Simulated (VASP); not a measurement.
# SnO (P4/nmm) in VASP: a series of runs

SnO is run at these levels: LDA; tasks: single point.

Program: VASP 6.6.1. These are calculated values, not measurements. Logs are shortened: lines on timing, memory, paths and dates and some standing lists are left out, and cuts for length are marked.

## Step 1: The cell of the first run

Symmetry: P4/nmm, No. 129, tetragonal system. The conventional cell has a = 3.814 Å, b = 3.814 Å, c = 4.887 Å, α = 90.00°, β = 90.00°, γ = 90.00°. Within 2.9 Å of Sn (site symmetry 4mm) lie 4 O at 2.23 Å. O (site symmetry -4m2) has 4 Sn at 2.23 Å and 4 O at 2.70 Å within 2.9 Å.

## Step 2: Single point, LDA

The input, INCAR:

```
PREC = Accurate
ENCUT = 520
EDIFF = 1E-6
ISMEAR = -1
SIGMA = 0.05
LREAL = F
LASPH = T
NELM = 80
ALGO = Normal
ISIF = 2
LWAVE = F
LCHARG = F
NBANDS = 28
```

The input, KPOINTS:

```
regular mesh
0
Gamma
  7 7 6
```

The input, POSCAR:

```
SnO
1.0
    3.8136952200      0.0000000000      0.0000000000
    0.0000000000      3.8136952200      0.0000000000
    0.0000000000      0.0000000000      4.8869133000
Sn O
2 2
Direct
    0.5000000000      0.0000000000      0.7646261400
    0.0000000000      0.5000000000      0.2353738600
    0.0000000000      0.0000000000      0.0000000000
    0.5000000000      0.5000000000      0.0000000000
```

Potentials or basis: VASP PAW LDA potentials, release 64 (Sn_d, O).

Launch:

```sh
cat potpaw_LDA.64/Sn_d/POTCAR potpaw_LDA.64/O/POTCAR > POTCAR
mpirun -np 1 vasp_std > vasp.out
```

OUTCAR:

```text
PREC = Accurate
   ENCUT = 520
   EDIFF = 1E-6
   ISMEAR = -1
   LREAL = F
   LASPH = T
   NELM = 80
   ISIF = 2

 ion  position               nearest neighbor table
   1  0.500  0.000  0.765-   3 2.23   4 2.23   4 2.23   3 2.23   2 3.54   2 3.54   2 3.54   2 3.54
                             2 3.74   2 3.74   2 3.74   2 3.74
   2  0.000  0.500  0.235-   3 2.23   4 2.23   3 2.23   4 2.23   1 3.54   1 3.54   1 3.54   1 3.54
                             1 3.74   1 3.74   1 3.74   1 3.74
   3  0.000  0.000  0.000-   1 2.23   2 2.23   2 2.23   1 2.23
   4  0.500  0.500  0.000-   1 2.23   2 2.23   1 2.23   2 2.23

  LATTYP: Found a simple tetragonal cell.
 ALAT       =     3.8136952200
 C/A-ratio  =     1.2814116016

  Lattice vectors:

 A1 = (   3.8136952200,   0.0000000000,   0.0000000000)
 A2 = (   0.0000000000,   3.8136952200,   0.0000000000)
 A3 = (   0.0000000000,   0.0000000000,   4.8869133000)

Analysis of symmetry for initial positions (statically):
=====================================================================
 Subroutine PRICEL returns:
 Original cell was already a primitive cell.

 Routine SETGRP: Setting up the symmetry group for a
 simple tetragonal supercell.

 Subroutine GETGRP returns: Found 16 space group operations
 (whereof  8 operations were pure point group operations)
 out of a pool of 16 trial point group operations.

The static configuration has the point symmetry D_2d.
 The point group associated with its full space group is D_4h.

Analysis of symmetry for dynamics (positions and initial velocities):
=====================================================================
 Subroutine PRICEL returns:
 Original cell was already a primitive cell.

 Routine SETGRP: Setting up the symmetry group for a
 simple tetragonal supercell.

 Subroutine GETGRP returns: Found 16 space group operations
 (whereof  8 operations were pure point group operations)
 out of a pool of 16 trial point group operations.

The dynamic configuration has the point symmetry D_2d.
 The point group associated with its full space group is D_4h.

 Subroutine INISYM returns: Found 16 space group operations
 (whereof  8 operations are pure point group operations),
 and found     1 'primitive' translations

[... 90 lines left out ...]
   ISTART =      0    job   : 0-new  1-cont  2-samecut
   ICHARG =      2    charge: 1-file 2-atom 10-const
   ISPIN  =      1    spin polarized calculation?
   LNONCOLLINEAR =      F non collinear calculations
   LSORBIT =      F    spin-orbit coupling
   LASPH  =      T    aspherical Exc in radial PAW
   ENCUT  =  520.0 eV  38.22 Ry    6.18 a.u.   7.09  7.09  9.09*2*pi/ulx,y,z
   NELM   =     80;   NELMIN=  2; NELMDL= -5     # of ELM steps
   EDIFF  = 0.1E-05   stopping-criterion for ELM
   LREAL  =      F    real-space projection
   EDIFFG = 0.1E-04   stopping-criterion for IOM
   NSW    =      0    number of steps for IOM
   IBRION =     -1    ionic relax: 0-MD 1-quasi-New 2-CG
   NFREE  =      0    steps in history (QN), initial steepest desc. (CG)
   ISIF   =      2    stress and relaxation
   ISYM   =      2    0-nonsym 1-usesym 2-fastsym
   POTIM  = 0.5000    time-step for ionic-motion
   TEBEG  =    0.0;   TEEND  =   0.0 temperature during run
   PSTRESS=    0.0 pullay stress
   NELECT =      40.0000    total number of electrons
   NUPDOWN=      -1.0000    fix difference up-down
   EMIN   =  10.00;   EMAX   =-10.00  energy-range for DOS
   EFERMI =   0.00;   METHOD = LEGACY
   ISMEAR =    -1;   SIGMA  =   0.05  broadening in eV -4-tet -1-fermi 0-gaus
   EFERMI_NEDOS =   21; number of points for ismear=-14 and -15
   IALGO  =     38    algorithm
   IMIX   =      4    mixing-type and parameters
     AMIX     =   0.40;   BMIX     =  1.00
     AMIX_MAG =   1.60;   BMIX_MAG =  1.00
  volume/ion in A,a.u.               =      17.77       119.91
  Fermi-wavevector in a.u.,A,eV,Ry     =   1.351614  2.554180 24.855939  1.826860
  Thomas-Fermi vector in A             =   2.479021
   LORBIT       =      0    0 simple, 1 ext, 2 COOP (PROOUT), +10 PAW based schemes
   GGA     = CA    functional components
   LHFCALC =     F    Hartree Fock is set to
   AEXX    =    0.0000 exact exchange contribution
   IVDW    =     0    specifies the selected vdW correction
   LEPSILON=     F    determine dielectric tensor
   LRPA    =     F    only Hartree local field effects (RPA)
 non-spin polarized calculation
  energy-cutoff  :      520.00
  volume of cell :       71.08
 maximum number of plane-waves:      1930
   NGX = 15   NGY = 15   NGZ = 19

 number of electron      39.9999977 magnetization

 Free energy of the ion-electron system (eV)
  ---------------------------------------------------
  ext. energy  EPLUGINS =         0.00000000
  ---------------------------------------------------
  free energy    TOTEN  =       -25.69538299 eV

  energy without entropy =      -25.69516120  energy(sigma->0) =      -25.69527209

 E-fermi :   6.8473     XC(G=0): -10.5847

 val. band max:        6.6177213897   @ k =   0.0000   0.0000   0.0000
 cond. band min:       7.0588699355   @ k =   0.4286   0.4286   0.0000
 fundamental gap:      0.4411485457
 Fermi energy:         6.8473365283

 k-point     1 :       0.0000    0.0000    0.0000
  band No.  band energies     occupation
      1     -15.1668      2.00000
      2     -14.7501      2.00000
      3     -14.7501      2.00000
      4     -14.7466      2.00000
      5     -14.6969      2.00000
      6     -14.6938      2.00000
[... 733 lines left out ...]
     27      15.4251      0.00000
     28      16.2676      0.00000

 [... further k-points ...]

------------------------ aborting loop because EDIFF is reached ----------------------------------------

  FORCE on cell =-STRESS in cart. coord.  units (eV):
  Direction    XX          YY          ZZ          XY          YZ          ZX
  --------------------------------------------------------------------------------------
  -------------------------------------------------------------------------------------
  Total       -1.4057305     -1.4057305     -1.1797424      0.0000000     -0.0000000      0.0000000
  in kB      -31.6873605    -31.6873605    -26.5932360      0.0000000     -0.0000000      0.0000000
  external PRESSURE =     -29.9893190 kB  Pullay stress =       0.0000000 kB

 VOLUME and BASIS-vectors are now :
 -----------------------------------------------------------------------------
  energy-cutoff  :      520.00
  volume of cell :       71.08
      direct lattice vectors                 reciprocal lattice vectors
     3.813695220  0.000000000  0.000000000     0.262212878  0.000000000  0.000000000
     0.000000000  3.813695220  0.000000000     0.000000000  0.262212878  0.000000000
     0.000000000  0.000000000  4.886913300     0.000000000  0.000000000  0.204628144

 POSITION                                       TOTAL-FORCE (eV/Angst)
 -----------------------------------------------------------------------------------
      1.90685      0.00000      3.73666         0.000000      0.000000      0.128928
      0.00000      1.90685      1.15025         0.000000     -0.000000     -0.128928
      0.00000      0.00000      0.00000         0.000000     -0.000000      0.000000
      1.90685      1.90685      0.00000         0.000000      0.000000      0.000000
 -----------------------------------------------------------------------------------
    total drift:                                0.000000      0.000000      0.000000

  FREE ENERGIE OF THE ION-ELECTRON SYSTEM (eV)
  ---------------------------------------------------
  free  energy   TOTEN  =       -25.6953829869 eV

  energy  without entropy=      -25.6951611952  energy(sigma->0) =      -25.69527209
```

OSZICAR:

```text
N       E                     dE             d eps       ncg     rms          rms(c)
DAV:   1     0.412509536003E+03    0.41251E+03   -0.19885E+04  2332   0.217E+03
DAV:   2     0.349895898229E+02   -0.37752E+03   -0.36269E+03  2320   0.541E+02
DAV:   3    -0.261151471778E+02   -0.61105E+02   -0.59699E+02  2516   0.182E+02
DAV:   4    -0.292456256437E+02   -0.31305E+01   -0.31139E+01  2588   0.436E+01
DAV:   5    -0.293224368662E+02   -0.76811E-01   -0.76802E-01  2476   0.740E+00    0.114E+01
DAV:   6    -0.258214227495E+02    0.35010E+01   -0.16535E+01  3608   0.455E+01    0.511E+00
DAV:   7    -0.257515162664E+02    0.69906E-01   -0.20532E+00  2688   0.869E+00    0.244E+00
DAV:   8    -0.257089262117E+02    0.42590E-01   -0.33568E-01  2676   0.372E+00    0.772E-01
DAV:   9    -0.256949664054E+02    0.13960E-01   -0.45283E-02  3484   0.219E+00    0.215E-01
DAV:  10    -0.256957393628E+02   -0.77296E-03   -0.65482E-03  3208   0.714E-01    0.136E-01
DAV:  11    -0.256953648271E+02    0.37454E-03   -0.16122E-03  3448   0.373E-01    0.177E-02
DAV:  12    -0.256953874419E+02   -0.22615E-04   -0.22292E-04  2316   0.829E-02    0.254E-02
DAV:  13    -0.256953833405E+02    0.41014E-05   -0.13577E-05  3084   0.306E-02    0.638E-03
DAV:  14    -0.256953829869E+02    0.35367E-06   -0.19853E-06  1516   0.996E-03
   1 F= -.25695383E+02 E0= -.25695272E+02  d E =-.221792E-03
```

stdout:

```text
POSCAR found type information on POSCAR SnO
 POSCAR found :  2 types and       4 ions
 scaLAPACK will be used
 LDA part: xc-table for (Slater(with rela. corr.)+CA(PZ))
 , standard interpolation
 POSCAR, INCAR and KPOINTS ok, starting setup
 FFT: planning ... GRIDC
 FFT: planning ... GRID_SOFT
 FFT: planning ... GRID
 WAVECAR not read
 entering main loop
```

It took 90 s on 1 thread of Intel Xeon 8259CL, shared host; peak memory 0.19 GiB.

What came out:

```
Free energy            : -25.6954 eV
Pressure               : -3.0 GPa
Largest force          : 0.129 eV/Å
Band gap on the k mesh : 0.44 eV (least direct gap 1.96 eV)
```

Forces in eV/Å, atoms in the order of the input:
```
Sn   0.000  0.000  0.129
Sn   0.000  0.000 -0.129
O    0.000  0.000  0.000
O    0.000  0.000  0.000
```

Stress tensor (GPa, compression positive):
```
-3.17  0.00  0.00
 0.00 -3.17  0.00
 0.00  0.00 -2.66
```

Caveat: semilocal functionals underestimate gaps, and a narrow one can read as zero; spin-orbit coupling is left out, which moves the levels of the heavy elements.

[end of part 1 of 2]
